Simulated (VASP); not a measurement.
Here is a VASP 6.6.1 calculation.

The input INCAR:

```
SYSTEM = As3Pb
PREC = Accurate ; ENCUT = 500
EDIFF = 1E-6 ; ISMEAR = 0
SIGMA = 0.1 ; LREAL = .False.
LASPH = .True. ; NELM = 120
ALGO = Normal ; ISIF = 2
LWAVE = .False. ; LCHARG = .False.
GGA = PE ; NBANDS = 22
GGA_COMPAT = .False.
```

The input KPOINTS:

```
regular mesh
0
Gamma
  4 4 4
  0 0 0
```

The input POSCAR:

```
As3Pb
1.0
    5.5038375212      0.0000000000      0.0000000000
    0.0000000000      5.5038375212      0.0000000000
    0.0000000000      0.0000000000      5.5038375212
As Pb
3 1
Direct
    0.5000000000      0.0000000000      0.0000000000
    0.0000000000      0.5000000000      0.0000000000
    0.0000000000      0.0000000000      0.5000000000
    0.0000000000      0.0000000000      0.0000000000
```

Potentials or basis: VASP PAW PBE potentials, release 64 (As, Pb_d).

The run is started by

```sh
$ cat potpaw_PBE.64/As/POTCAR potpaw_PBE.64/Pb_d/POTCAR > POTCAR
$ mpirun -np 1 vasp_std > vasp.out
```

Q: What does it give for the band gap on the k mesh?

A: Zero (an odd number of electrons rules out a gap without spin polarisation).

Q: Estimate the pressure.

A: 0.3 GPa.

Caveat: spin-orbit coupling is left out, which moves the levels of the heavy elements; an odd number of electrons without spin polarisation forces a metal; a magnetic or distorted state may lie lower.

Time and hardware: the PBE single point behind this (4 atoms in its input) needed 20 s of wall time on one MPI rank of Intel Xeon 8481C. The host was shared with other jobs, which can slow a run.
